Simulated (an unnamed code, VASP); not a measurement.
MgSn3S6: VASP beside the unnamed code

```
Mg Sn S
1.0
     6.26943    0.00000    0.00000
    -3.13472    5.42949    0.00000
     0.00000    0.00000    5.77761
Mg Sn S
1 3 6
Direct
  0.00000 0.00000 0.00000
  0.33333 0.66667 0.00000
  0.66667 0.33333 0.00000
  0.00000 0.00000 0.50000
  0.33340 0.00000 0.25000
  0.00000 0.33340 0.25000
  0.66660 0.66660 0.25000
  0.00000 0.66660 0.75000
  0.66660 0.00000 0.75000
  0.33340 0.33340 0.75000
```

Alike in both runs: task relaxation of cell and atoms; functional PBE; k mesh 3 × 3 × 4; occupations gaussian, width 0.1 eV; no spin polarisation.

|  | VASP | unnamed code |
| --- | --- | --- |
| version | VASP 6.6.1 | unnamed code |
| potentials or method | VASP PAW PBE potentials, release 64 (Mg, Sn_d, S), cutoff 600 eV | scalar-relativistic, plane waves, PAW |
| valence electrons in the cell | 80 | 88 |

|  | VASP | unnamed code | unnamed code less VASP |
| --- | --- | --- | --- |
| gap on the k mesh at the Fermi level, each at its own relaxed structure (eV) | 0.31 | 0.25 | -0.059 |
| relaxed volume (Å³/atom) | 24.63 | 24.67 | +0.038 |
| relaxed cell length with the largest relative difference (Å) | 6.796 | 6.783 | -0.0125 |

VASP's potentials hold 80 valence electrons a cell and the unnamed code's 88, so a difference there can come from the potentials and not from the codes.

Noted on VASP's run: the volume moved by over 15 %.

Cost of the runs:

- unnamed code: 50 s of wall time on 1 thread of an Arm Neoverse V1, started by `dft run input.yaml --threads 1 --pin off --max-ram 2560MiB --backend cpu --events-out ev --progress --plain --runs-dir out`.

Each run was timed once on a shared host, so it is rough. The unnamed code's time covers its whole relaxation, of 6 steps. The unnamed code was a development build.
